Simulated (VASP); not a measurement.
# Ti (I4/mmm) in VASP: notebook

Runs on Ti. Level: LDA. Tasks: single point.

Everything below comes from runs of VASP 6.6.1. Logs are shortened: lines on timing, memory, paths and dates and some standing lists are left out, and cuts for length are marked.

## Step 1: The cell of the first run

Symmetry: I4/mmm, No. 139, tetragonal system. The conventional cell has a = 3.217 Å, b = 3.217 Å, c = 3.341 Å, α = 90.00°, β = 90.00°, γ = 90.00°. Within 3.7 Å of Ti (site symmetry 4/mmm) lie 14 Ti at 2.82 to 3.34 Å.

## Step 2: Single point, LDA (17.29 Å³/atom)

INCAR

```
SYSTEM = Ti
ALGO = Fast
EDIFF = 1E-7
ENCUT = 520
ISIF = 2
ISMEAR = 0
LASPH = .TRUE.
LCHARG = .FALSE.
LREAL = .FALSE.
LWAVE = .FALSE.
NBANDS = 12
NELM = 60
PREC = Accurate
SIGMA = 0.15
```

KPOINTS

```
k-points
0
G
  22 22 22
  0 0 0
```

POSCAR

```
Ti
1.0
    0.0000000000      2.2750833403      1.6705936968
    2.2750833403      0.0000000000      1.6705936968
    2.2750833403      2.2750833403      0.0000000000
Ti
1
Direct
    0.0000000000      0.0000000000      0.0000000000
```

Potentials or basis: VASP PAW LDA potentials, release 64 (Ti_sv).

On the command line:

```console
> cat potpaw_LDA.64/Ti_sv/POTCAR > POTCAR
> mpirun -np 1 vasp_std > vasp.out
```

OUTCAR:

```text
SYSTEM = Ti
   EDIFF = 1E-7
   ENCUT = 520
   ISIF = 2
   ISMEAR = 0
   LASPH = .TRUE.
   LREAL = .FALSE.
   NELM = 60
   PREC = Accurate

 ion  position               nearest neighbor table
   1  0.000  0.000  0.000-

  LATTYP: Found a body centered tetragonal cell.
 ALAT       =     3.2174537154
 C/A-ratio  =     1.0384570189

  Lattice vectors:

 A1 = (   0.0000000000,  -2.2750833403,  -1.6705936968)
 A2 = (   0.0000000000,   2.2750833403,  -1.6705936968)
 A3 = (   2.2750833403,   0.0000000000,   1.6705936968)

Analysis of symmetry for initial positions (statically):
=====================================================================
 Subroutine PRICEL returns:
 Original cell was already a primitive cell.

 Routine SETGRP: Setting up the symmetry group for a
 body centered tetragonal supercell.

 Subroutine GETGRP returns: Found 16 space group operations
 (whereof 16 operations were pure point group operations)
 out of a pool of 16 trial point group operations.

The static configuration has the point symmetry D_4h.

Analysis of symmetry for dynamics (positions and initial velocities):
=====================================================================
 Subroutine PRICEL returns:
 Original cell was already a primitive cell.

 Routine SETGRP: Setting up the symmetry group for a
 body centered tetragonal supercell.

 Subroutine GETGRP returns: Found 16 space group operations
 (whereof 16 operations were pure point group operations)
 out of a pool of 16 trial point group operations.

The dynamic configuration has the point symmetry D_4h.

 Subroutine INISYM returns: Found 16 space group operations
 (whereof 16 operations are pure point group operations),
 and found     1 'primitive' translations

----------------------------------------------------------------------------------------

                                     Primitive cell

  volume of cell :      17.2940

  direct lattice vectors                    reciprocal lattice vectors
     0.000000000  2.275083340  1.670593697    -0.219772169  0.219772169  0.299294796
     2.275083340  0.000000000  1.670593697     0.219772169 -0.219772169  0.299294796
     2.275083340  2.275083340  0.000000000     0.219772169  0.219772169 -0.299294796

  length of vectors
     2.822567538  2.822567538  3.217453715     0.431482314  0.431482314  0.431482314

  position of ions in fractional coordinates (direct lattice)
     0.000000000  0.000000000  0.000000000

  ion indices of the primitive-cell ions
   primitive index   ion index
                 1           1

----------------------------------------------------------------------------------------

 KPOINTS: k-points

Automatic generation of k-mesh.
 Grid dimensions read from file:
 generate k-points for:   22   22   22

 Generating k-lattice:

  Cartesian coordinates                     Fractional coordinates (reciprocal lattice)
    -0.009989644  0.009989644  0.013604309     0.045454545  0.000000000  0.000000000
     0.009989644 -0.009989644  0.013604309     0.000000000  0.045454545  0.000000000
     0.009989644  0.009989644 -0.013604309    -0.000000000 -0.000000000  0.045454545

  Length of vectors
     0.019612832  0.019612832  0.019612832

  Shift w.r.t. Gamma in fractional coordinates (k-lattice)
     0.000000000  0.000000000  0.000000000

 Subroutine IBZKPT returns following result:
 ===========================================

 Found    834 irreducible k-points:

 Following reciprocal coordinates:
            Coordinates               Weight
  0.000000  0.000000  0.000000      1.000000
  0.045455 -0.000000  0.000000      8.000000
  0.090909 -0.000000  0.000000      8.000000
  0.136364  0.000000  0.000000      8.000000
  0.181818 -0.000000  0.000000      8.000000
  0.227273  0.000000  0.000000      8.000000
[... 16 lines left out ...]
  0.500000  0.045455  0.000000      8.000000
 -0.454545  0.045455  0.000000      8.000000
 [... further k-points ...]
   k-points           NKPTS =    834   k-points in BZ     NKDIM =    834   number of bands    NBANDS=     12
   number of dos      NEDOS =    301   number of ions     NIONS =      1
   total plane-waves  NPLWV =  13824
   dimension x,y,z NGX =    24 NGY =   24 NGZ =   24
   dimension x,y,z NGXF=    48 NGYF=   48 NGZF=   48
   ions per type =               1
   NGX,Y,Z   is equivalent  to a cutoff of  14.14, 14.14, 12.40 a.u.
   NGXF,Y,Z  is equivalent  to a cutoff of  28.27, 28.27, 24.80 a.u.
 SYSTEM =  Ti
   PREC   = accura    normal or accurate (medium, high low for compatibility)
   ISTART =      0    job   : 0-new  1-cont  2-samecut
   ICHARG =      2    charge: 1-file 2-atom 10-const
   ISPIN  =      1    spin polarized calculation?
   LNONCOLLINEAR =      F non collinear calculations
   LSORBIT =      F    spin-orbit coupling
   LASPH  =      T    aspherical Exc in radial PAW
   ENCUT  =  520.0 eV  38.22 Ry    6.18 a.u.   5.25  5.25  5.98*2*pi/ulx,y,z
   NELM   =     60;   NELMIN=  2; NELMDL= -5     # of ELM steps
   EDIFF  = 0.1E-06   stopping-criterion for ELM
   LREAL  =      F    real-space projection
   EDIFFG = 0.1E-05   stopping-criterion for IOM
   NSW    =      0    number of steps for IOM
   IBRION =     -1    ionic relax: 0-MD 1-quasi-New 2-CG
   NFREE  =      0    steps in history (QN), initial steepest desc. (CG)
   ISIF   =      2    stress and relaxation
   ISYM   =      2    0-nonsym 1-usesym 2-fastsym
   POTIM  = 0.5000    time-step for ionic-motion
   TEBEG  =    0.0;   TEEND  =   0.0 temperature during run
   PSTRESS=    0.0 pullay stress
   NELECT =      12.0000    total number of electrons
   NUPDOWN=      -1.0000    fix difference up-down
   EMIN   =  10.00;   EMAX   =-10.00  energy-range for DOS
   EFERMI =   0.00;   METHOD = LEGACY
   ISMEAR =     0;   SIGMA  =   0.15  broadening in eV -4-tet -1-fermi 0-gaus
   EFERMI_NEDOS =   21; number of points for ismear=-14 and -15
   IALGO  =     68    algorithm
   IMIX   =      4    mixing-type and parameters
     AMIX     =   0.40;   BMIX     =  1.00
     AMIX_MAG =   1.60;   BMIX_MAG =  1.00
  volume/ion in A,a.u.               =      17.29       116.71
  Fermi-wavevector in a.u.,A,eV,Ry     =   1.449339  2.738854 28.580189  2.100585
  Thomas-Fermi vector in A             =   2.567077
   LORBIT       =      0    0 simple, 1 ext, 2 COOP (PROOUT), +10 PAW based schemes
   GGA     = CA    functional components
   LHFCALC =     F    Hartree Fock is set to
   AEXX    =    0.0000 exact exchange contribution
   IVDW    =     0    specifies the selected vdW correction
   LEPSILON=     F    determine dielectric tensor
   LRPA    =     F    only Hartree local field effects (RPA)
 non-spin polarized calculation
 RMM-DIIS sequential band-by-band and
 Gauss-broadening in eV      SIGMA  =   0.15
  energy-cutoff  :      520.00
  volume of cell :       17.29
 maximum number of plane-waves:       477
 NGX is ok and might be reduce to    24

 number of electron      11.9999999 magnetization

 Free energy of the ion-electron system (eV)
  ---------------------------------------------------
  ext. energy  EPLUGINS =         0.00000000
  ---------------------------------------------------
  free energy    TOTEN  =        -8.43069528 eV

  energy without entropy =       -8.40471815  energy(sigma->0) =       -8.41770672

 E-fermi :   7.8919     XC(G=0): -11.8007

 val. band max:        7.8891041295   @ k =   0.4091   0.0909   0.0000
 cond. band min:       7.8936316502   @ k =   0.3636   0.0909   0.1818
 fundamental gap:      0.0045275207
 Fermi energy:         7.8918616389

 k-point     1 :       0.0000    0.0000    0.0000
  band No.  band energies     occupation
      1     -47.9360      2.00000
      2     -24.1572      2.00000
      3     -24.1572      2.00000
      4     -24.1549      2.00000
      5       2.0071      2.00000
      6       8.7609      0.00000
      7       8.7609      0.00000
      8       9.0198      0.00000
      9      10.4630      0.00000
     10      10.7641      0.00000
     11      24.9921      0.00000
     12      25.6430      0.00000

 k-point     2 :       0.0455   -0.0000    0.0000
  band No.  band energies     occupation
      1     -47.9332      2.00000
      2     -24.1712      2.00000
      3     -24.1616      2.00000
      4     -24.1559      2.00000
      5       2.0778      2.00000
      6       8.7544      0.00000
      7       8.7677      0.00000
      8       9.0333      0.00000
      9      10.4355      0.00000
     10      10.7525      0.00000
     11      24.9642      0.00000
     12      25.5736      0.00000

 k-point     3 :       0.0909   -0.0000    0.0000
  band No.  band energies     occupation
      1     -47.9250      2.00000
      2     -24.2145      2.00000
      3     -24.1745      2.00000
      4     -24.1560      2.00000
      5       2.2863      2.00000
      6       8.7270      0.00000
      7       8.7320      0.00000
      8       9.1318      0.00000
      9      10.3590      0.00000
     10      10.7305      0.00000
     11      24.7863      0.00000
     12      25.3766      0.00000

 k-point     4 :       0.1364    0.0000    0.0000
  band No.  band energies     occupation
      1     -47.9121      2.00000
      2     -24.2826      2.00000
      3     -24.1947      2.00000
      4     -24.1560      2.00000
      5       2.6225      2.00000
      6       8.6178      0.00000
      7       8.6586      0.00000
      8       9.3557      0.00000
      9      10.2665      0.00000
     10      10.7162      0.00000
     11      24.2647      0.00000
     12      25.1193      0.00000

 k-point     5 :       0.1818   -0.0000    0.0000
  band No.  band energies     occupation
      1     -47.8955      2.00000
      2     -24.3692      2.00000
      3     -24.2205      2.00000
      4     -24.1560      2.00000
      5       3.0676      2.00000
      6       8.4561      0.00000
      7       8.5339      0.00000
      8       9.6786      0.00000
      9      10.2085      0.00000
     10      10.7159      0.00000
     11      23.3822      0.00000
     12      24.7151      0.00000
[... 228 lines left out ...]
      1     -47.8055      2.00000
      2     -24.8037      2.00000
      3     -24.3597      2.00000
      4     -24.1655      2.00000
      5       5.3494      2.00000
      6       7.7185      1.89783
      7       8.4724      0.00000
      8      10.3985      0.00000
      9      11.0044      0.00000
     10      11.8042      0.00000
     11      17.6280      0.00000
     12      21.9723      0.00000

 k-point    22 :       0.4545    0.0455    0.0000
  band No.  band energies     occupation
      1     -47.7970      2.00000
      2     -24.8445      2.00000
      3     -24.3720      2.00000
      4     -24.1660      2.00000
      5       5.4572      2.00000
      6       7.6483      1.97833
      7       8.7431      0.00000
      8      10.3960      0.00000
      9      11.1205      0.00000
     10      12.0561      0.00000
     11      16.9035      0.00000
     12      21.7202      0.00000

 k-point    23 :       0.5000    0.0455    0.0000
  band No.  band energies     occupation
      1     -47.7939      2.00000
      2     -24.8591      2.00000
      3     -24.3761      2.00000
      4     -24.1665      2.00000
      5       5.4869      2.00000
      6       7.6229      1.98877
      7       8.8642      0.00000
      8      10.3938      0.00000
      9      11.1785      0.00000
     10      12.1430      0.00000
     11      16.6222      0.00000
     12      21.6320      0.00000

 k-point    24 :      -0.4545    0.0455    0.0000
  band No.  band energies     occupation
      1     -47.7966      2.00000
      2     -24.8464      2.00000
      3     -24.3716      2.00000
      4     -24.1672      2.00000
      5       5.4631      2.00000
      6       7.6439      1.98060
      7       8.7508      0.00000
      8      10.3986      0.00000
      9      11.1511      0.00000
     10      12.0481      0.00000
     11      16.8630      0.00000
     12      21.7141      0.00000

 [... further k-points ...]

------------------------ aborting loop because EDIFF is reached ----------------------------------------

  FORCE on cell =-STRESS in cart. coord.  units (eV):
  Direction    XX          YY          ZZ          XY          YZ          ZX
  --------------------------------------------------------------------------------------
  -------------------------------------------------------------------------------------
  Total       -0.9922160     -0.9922160     -0.9235443      0.0000000     -0.0000000      0.0000000
  in kB      -91.9223990    -91.9223990    -85.5604063      0.0000000     -0.0000000      0.0000000
  external PRESSURE =     -89.8017348 kB  Pullay stress =       0.0000000 kB

 VOLUME and BASIS-vectors are now :
 -----------------------------------------------------------------------------
  energy-cutoff  :      520.00
  volume of cell :       17.29
      direct lattice vectors                 reciprocal lattice vectors
     0.000000000  2.275083340  1.670593697    -0.219772169  0.219772169  0.299294796
     2.275083340  0.000000000  1.670593697     0.219772169 -0.219772169  0.299294796
     2.275083340  2.275083340  0.000000000     0.219772169  0.219772169 -0.299294796

 POSITION                                       TOTAL-FORCE (eV/Angst)
 -----------------------------------------------------------------------------------
      0.00000      0.00000      0.00000         0.000000     -0.000000      0.000000
 -----------------------------------------------------------------------------------
    total drift:                                0.000000      0.000000      0.000000

  FREE ENERGIE OF THE ION-ELECTRON SYSTEM (eV)
  ---------------------------------------------------
  free  energy   TOTEN  =        -8.4306952776 eV

  energy  without entropy=       -8.4047181533  energy(sigma->0) =       -8.41770672
```

It took 2.5 min on 1 thread of Intel Xeon Platinum 8559C (Emerald Rapids), shared host; peak memory 0.27 GiB.

Results:

```yaml
Free_energy: -8.4307 eV
Pressure: -9.0 GPa
Band_gap_on_the_k_mesh: zero (bands 6 and 7 overlap by 1.58 eV)
```

Levels at points of the mesh, in eV from the Fermi level:
```csv
k point,band 2,band 3,band 4,band 5,band 6,band 7,band 8,band 9,band 10,band 11
"(0.00, 0.00, 0.00)",-32.05,-32.05,-32.05,-5.88,0.87,0.87,1.13,2.57,2.87,17.10
"(0.50, 0.00, 0.00)",-32.76,-32.26,-32.05,-2.46,-0.33,1.17,2.56,3.08,4.26,8.74
"(0.50, 0.50, 0.00)",-32.57,-32.51,-32.51,-2.17,-2.07,3.88,3.95,3.95,7.73,8.78
"(0.50, 0.00, 0.50)",-32.75,-32.28,-32.07,-2.46,-0.65,1.43,2.91,3.16,4.31,9.02
```

Caveat: the cell stands under tension.

## Step 3: Single point, LDA (17.29 Å³/atom)

INCAR

```
PREC = Accurate
ENCUT = 520
EDIFF = 1E-6
ISMEAR = 0
SIGMA = 0.15
LREAL = False
LASPH = True
NELM = 60
ALGO = Fast
ISIF = 2
LWAVE = False
LCHARG = True
GGA = CA
LELF = True
LVHAR = True
NBANDS = 12
```

KPOINTS

```
Automatic mesh
0
Gamma
  22 22 22
```

POSCAR

```
Ti
1.0
    0.0000000000      2.3344400728      1.5867189175
    2.3344400728      0.0000000000      1.5867189175
    2.3344400728      2.3344400728      0.0000000000
Ti
1
Direct
    0.0000000000      0.0000000000      0.0000000000
```

Potentials or basis: VASP PAW LDA potentials, release 64 (Ti_sv).

On the command line:

```console
> cat potpaw_LDA.64/Ti_sv/POTCAR > POTCAR
> mpirun -np 1 vasp_std > vasp.out
```

Run time: 2.5 min. Hardware: 1 thread of Intel Xeon Platinum 8559C (Emerald Rapids), shared host; peak memory 0.27 GiB.

Results (log left out):

| Item | Value |
| --- | --- |
| Free energy | -8.4312 eV |
| Pressure | -9.0 GPa |
| Band gap on the k mesh | zero (bands 6 and 7 overlap by 1.59 eV) |

Stress tensor (GPa, compression positive):
```
-8.66  0.00  0.00
 0.00 -8.66  0.00
 0.00  0.00 -9.72
```

Levels at points of the mesh, in eV from the Fermi level:
| k point | band 3 | band 4 | band 5 | band 6 | band 7 | band 8 | band 9 | band 10 |
| --- | --- | --- | --- | --- | --- | --- | --- | --- |
| (0.00, 0.00, 0.00) | -32.05 | -32.05 | -5.89 | 0.76 | 1.05 | 1.05 | 2.55 | 2.89 |
| (0.50, 0.00, 0.00) | -32.28 | -32.06 | -2.46 | -0.55 | 1.35 | 2.75 | 3.19 | 4.29 |
| (0.50, 0.50, 0.00) | -32.55 | -32.50 | -2.17 | -2.07 | 3.90 | 3.90 | 3.98 | 8.06 |
| (0.50, 0.00, 0.50) | -32.26 | -32.04 | -2.46 | -0.20 | 1.08 | 2.49 | 2.97 | 4.25 |

Caveat: the cell stands under tension.

(Continued in part 2 of 2.)
